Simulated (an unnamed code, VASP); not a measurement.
**VIrC6N6: VASP beside the unnamed code**

```xyz
14
Lattice="0.0000 5.2070 5.2070 5.2070 0.0000 5.2070 5.2070 5.2070 0.0000" Properties=species:S:1:pos:R:3 pbc="T T T"
V     5.2070    5.2070    5.2070
Ir    0.0000    0.0000    0.0000
C     2.0111    5.2070    5.2070
C     5.2070    2.0111    5.2070
C     5.2070    5.2070    2.0111
C     8.4030    5.2070    5.2070
C     5.2070    8.4030    5.2070
C     5.2070    5.2070    8.4030
N     3.1777    5.2070    5.2070
N     5.2070    3.1777    5.2070
N     5.2070    5.2070    3.1777
N     7.2364    5.2070    5.2070
N     5.2070    7.2364    5.2070
N     5.2070    5.2070    7.2364
```

Alike in both runs: functional PBE; k mesh 4 × 4 × 4; occupations gaussian, width 0.1 eV; collinear spin.

The unnamed code relaxed the structure, and its values are those at the end. VASP's run is a single point on that final structure, the one shown.

|  | VASP | unnamed code |
| --- | --- | --- |
| version | VASP 6.6.1 | unnamed code |
| potentials or method | VASP PAW PBE potentials, release 64 (V_sv, Ir, C, N) | scalar-relativistic, plane waves, PAW |
| plane-wave cutoff (eV) | 520 | 420 |
| valence electrons in the cell | 76 | 84 |

VASP gave:

- gap on the k mesh at the Fermi level (eV): none
- pressure (GPa): 0.6
- rms of the force components (eV/Å): 0.183
- net moment per atom (μB): 0.14
- size of the moment on the site where the two differ most (μB): 1.69

Q: Estimate the unnamed code's values.

A: gap on the k mesh at the Fermi level (eV): none; pressure (GPa): 0.0; rms of the force components (eV/Å): 0.001; net moment per atom (μB): 0.14; size of the moment on the site where the two differ most (μB): 1.39.

Site moments also hang on the region over which each program counts them. A gap of «none» marks a metal or a gap that the smearing closes. One of these differences is far larger than is usual between the two programs; its cause wasn't traced. VASP's potentials hold 76 valence electrons a cell and the unnamed code's 84, so a difference there can come from the potentials and not from the codes.

Spin-orbit coupling is off throughout. Noted on VASP's run: the standard files for N, O and F lose accuracy on very short bonds.

Run times:

- unnamed code: 61 s of wall time on 1 thread of an AMD EPYC 9R45 (Zen 5), started by `dft run input.yaml --threads 1 --pin off --max-ram 2560MiB --backend cpu --events-out ev --progress --plain --runs-dir out`.

Each time is that of a single run on a host shared with other jobs, which can slow it. The unnamed code's time covers its whole relaxation, of 7 steps. The unnamed code was a development build. These times show the scale of the cost.
